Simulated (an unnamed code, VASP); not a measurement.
**One calculation of Ca5GeN2, two programs**

```
Ca Ge N
1.0
     2.35000   -6.92500    0.00000
     2.35000    6.92500    0.00000
     0.00000    0.00000    4.70000
Ca Ge N
5 1 2
Direct
  0.33500 0.66500 0.00000
  0.66500 0.33500 0.00000
  0.16500 0.83500 0.50000
  0.83500 0.16500 0.50000
  0.00000 0.00000 0.00000
  0.50000 0.50000 0.50000
  0.17000 0.83000 0.00000
  0.83000 0.17000 0.00000
```

Change from the starting cell: built by hand: Ca3GeN/Ca2N shear intergrowth (Cmmm, No. 65).

Alike in both runs: task relaxation of cell and atoms; functional PBE; k mesh 3 × 3 × 3; occupations gaussian, width 0.15 eV; no spin polarisation.

|  | VASP | unnamed code |
| --- | --- | --- |
| version | VASP 6.6.1 | unnamed code |
| potentials or method | VASP PAW PBE potentials, release 64 (Ca_sv, Ge_d, N), cutoff 600 eV | scalar-relativistic, plane waves, PAW |
| valence electrons in the cell | 74 | 74 |

VASP gave:

```
gap on the k mesh at the Fermi level, each at its own relaxed structure (eV) : none
relaxed volume (Å³/atom)                                                     : 22.14
relaxed cell length with the largest relative difference (Å)                 : 7.760
```

Task: Estimate the unnamed code's values.

Result: gap on the k mesh at the Fermi level, each at its own relaxed structure (eV): none; relaxed volume (Å³/atom): 21.86; relaxed cell length with the largest relative difference (Å): 7.699.

A gap of «none» marks a metal or a gap that the smearing closes.

The k mesh is coarse, so the values compare programs but aren't converged. Noted on VASP's run: the volume moved by over 15 %.

Cost of the runs:

- unnamed code: 12 s of wall time on 1 thread of an Intel Xeon 6975P-C (Granite Rapids), started by `dft run input.yaml --threads 1 --pin off --max-ram 2560MiB --backend cpu --events-out ev --progress --plain --runs-dir out`.

Each run was timed once on a host shared with other jobs, which can slow it. The unnamed code's time covers its whole relaxation, of 5 steps. The unnamed code was a development build.
